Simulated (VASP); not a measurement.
Set up this calculation in VASP 6.6.1, as the native input.

- Task: single point
- Functional: r2SCAN
- Potentials or basis: VASP PAW PBE potentials, release 64 (Sn_d, O)
- Cutoff: 660 eV
- k mesh: 6 × 6 × 4
- Occupations: gaussian, width 0.1 eV
- Spin: no spin polarisation
- Dipole correction: no
- Further INCAR settings: ALGO = Normal; EDIFF = 1e-06; NBANDS = 28

Crystal: SnO.

```
Sn O
1.0
     3.80200    0.00000    0.00000
     0.00000    3.80200    0.00000
     0.00000    0.00000    4.83600
Sn O
2 2
Direct
  0.00000 0.50000 0.23850
  0.50000 0.00000 0.76150
  0.00000 0.00000 0.00000
  0.50000 0.50000 0.00000
```

One way to write it, as run:

POSCAR

```
SnO
1.0
    3.8020000000      0.0000000000      0.0000000000
    0.0000000000      3.8020000000      0.0000000000
    0.0000000000      0.0000000000      4.8360000000
Sn O
2 2
Direct
    0.0000000000      0.5000000000      0.2385000000
    0.5000000000      0.0000000000      0.7615000000
    0.0000000000      0.0000000000      0.0000000000
    0.5000000000      0.5000000000      0.0000000000
```

INCAR.step1

```
SYSTEM = SnO
PREC     = Accurate       ! precision mode
ENCUT    = 660            ! plane-wave cutoff, eV
ISMEAR   = 0              ! smearing method
SIGMA    = 0.1            ! smearing width, eV
LREAL    = .False.        ! projectors in reciprocal space
LASPH    = .True.         ! aspherical terms in the spheres
NELM     = 120            ! most SCF steps
NBANDS   = 28             ! bands
GGA      = PE             ! functional
ALGO     = Normal         ! electronic algorithm
EDIFF    = 1E-5           ! SCF threshold, eV
LWAVE    = .True.         ! write WAVECAR
LCHARG   = .False.        ! write CHGCAR
GGA_COMPAT= .False.
```

INCAR.step2

```
SYSTEM = SnO
PREC     = Accurate       ! precision mode
ENCUT    = 660            ! plane-wave cutoff, eV
EDIFF    = 1E-6           ! SCF threshold, eV
ISMEAR   = 0              ! smearing method
SIGMA    = 0.1            ! smearing width, eV
LREAL    = .False.        ! projectors in reciprocal space
LASPH    = .True.         ! aspherical terms in the spheres
NELM     = 120            ! most SCF steps
ALGO     = Normal         ! electronic algorithm
ISIF     = 2              ! what is computed and relaxed
LWAVE    = .False.        ! write WAVECAR
LCHARG   = .False.        ! write CHGCAR
METAGGA  = R2SCAN         ! meta-GGA
LMIXTAU  = .True.       
NBANDS   = 28             ! bands
ISTART   = 1            
GGA_COMPAT= .False.
```

KPOINTS

```
regular mesh
0
Gamma
  6 6 4
  0 0 0
```

Potentials or basis: VASP PAW PBE potentials, release 64 (Sn_d, O).

Command:

```console
$ cat potpaw_PBE.64/Sn_d/POTCAR potpaw_PBE.64/O/POTCAR > POTCAR
$ cp INCAR.step1 INCAR
$ mpirun -np 1 vasp_std > vasp.out
$ cp INCAR.step2 INCAR
$ mpirun -np 1 vasp_std > vasp.out
```

It gave:

```yaml
Pressure: 0.6 GPa
Largest_force: 0.017 eV/Å
Band_gap_on_the_k_mesh: 0.14 eV (least direct gap 2.29 eV)
```

Caveat: semilocal functionals underestimate gaps, and a narrow one can read as zero; the PAW data sets were made with another functional, which shifts forces and pressure a little; spin-orbit coupling is left out, which moves the levels of the heavy elements.

Run time: 4.7 min on 1 thread of Intel(R) Xeon(R) Processor (Emerald Rapids) (shared host), peak memory 0.25 GiB.
